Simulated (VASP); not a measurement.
The system is LaNb2 (C15 type).

```
La Nb
1.0
     0.00000    4.09019    4.09019
     4.09019    0.00000    4.09019
     4.09019    4.09019    0.00000
La Nb
2 4
Cartesian
  1.0225 1.0225 1.0225
  -1.0225 -1.0225 -1.0225
  4.0902 4.0902 4.0902
  2.0451 2.0451 4.0902
  2.0451 4.0902 2.0451
  4.0902 2.0451 2.0451
```

- Program: VASP 6.6.1
- Task: relaxation of cell and atoms
- Functional: PBEsol
- Potentials or basis: VASP PAW PBE potentials, release 64 (La, Nb_sv)
- Cutoff: 600 eV
- k mesh: 7 × 7 × 7
- Occupations: fermi-dirac, width 0.05 eV
- Spin: no spin polarisation

At the start: pressure -3.1 GPa; volume 22.81 Å³/atom.

Task: Where does the relaxation end?

Result: Over 3 steps the energy falls by 7.0 meV/atom and the volume is 22.10 Å³/atom (-3.1 %); space group Fd-3m (No. 227, to 0.1 Å) before and after.

Step by step:
```csv
step,energy change (eV),largest force (eV/Å),pressure (GPa),volume (Å³)
1,0.0000,0.0000,-3.06,136.86
2,0.0010,0.0000,3.41,128.40
3,-0.0421,0.0000,-0.01,132.57
```

Final structure:
```
La Nb
1.0
     0.00000    4.04709    4.04709
     4.04709    0.00000    4.04709
     4.04709    4.04709    0.00000
La Nb
2 4
Cartesian
  1.0118 1.0118 1.0118
  7.0824 7.0824 7.0824
  4.0471 4.0471 4.0471
  2.0235 2.0235 4.0471
  2.0235 4.0471 2.0235
  4.0471 2.0235 2.0235
```

Caveat: the PAW data sets were made with another functional, which shifts forces and pressure a little.

Run time: the PBEsol cell relaxation behind this (6 atoms in its input) needed 7 min of wall time on one MPI rank of Intel Xeon 6975P-C (Granite Rapids). The command was `mpirun -np 1 vasp_std > vasp.out`. The host was shared, so the time is rough.
